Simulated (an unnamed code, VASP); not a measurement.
## Two plane-wave programs on Sr2SnB6

```
Sr Sn B
1.0
     0.00000    3.99214    3.99214
     3.99214    0.00000    3.99214
     3.99214    3.99214    0.00000
Sr Sn B
2 1 6
Direct
  0.25000 0.25000 0.25000
  0.75000 0.75000 0.75000
  0.00000 0.00000 0.00000
  0.65600 0.34400 0.34400
  0.34400 0.65600 0.65600
  0.34400 0.65600 0.34400
  0.65600 0.34400 0.65600
  0.34400 0.34400 0.65600
  0.65600 0.65600 0.34400
```

Alike in both runs: functional PBE; k mesh 8 × 8 × 8; occupations gaussian, width 0.1 eV; no spin polarisation.

The unnamed code relaxed the structure, and its values are those at the end. VASP's run is a single point on that final structure, the one shown.

|  | VASP | unnamed code |
| --- | --- | --- |
| version | VASP 6.6.1 | unnamed code |
| potentials or method | VASP PAW PBE potentials, release 64 (Sr_sv, Sn_d, B) | scalar-relativistic, plane waves, PAW |
| plane-wave cutoff (eV) | 520 | 420 |
| valence electrons in the cell | 52 | 52 |

```tsv
	VASP	unnamed code	unnamed code less VASP
gap on the k mesh at the Fermi level (eV)	none	none	-
pressure (GPa)	0.3	0.0	-0.26
rms of the force components (eV/Å)	0.004	0.002	-0.0020
```

A gap of «none» marks a metal or a gap that the smearing closes. With one functional, cell and mesh, what is left measures potentials, basis and numerics.

Run times:

- unnamed code: 45 s of wall time on 1 thread of an Arm Neoverse V1, started by `dft run input.yaml --threads 1 --pin off --max-ram 2048MiB --backend cpu --events-out ev --progress --plain --runs-dir out`.

Each time is that of a single run on a shared host, so it is rough. The unnamed code's time covers its whole relaxation, of 5 steps. The unnamed code was a development build.
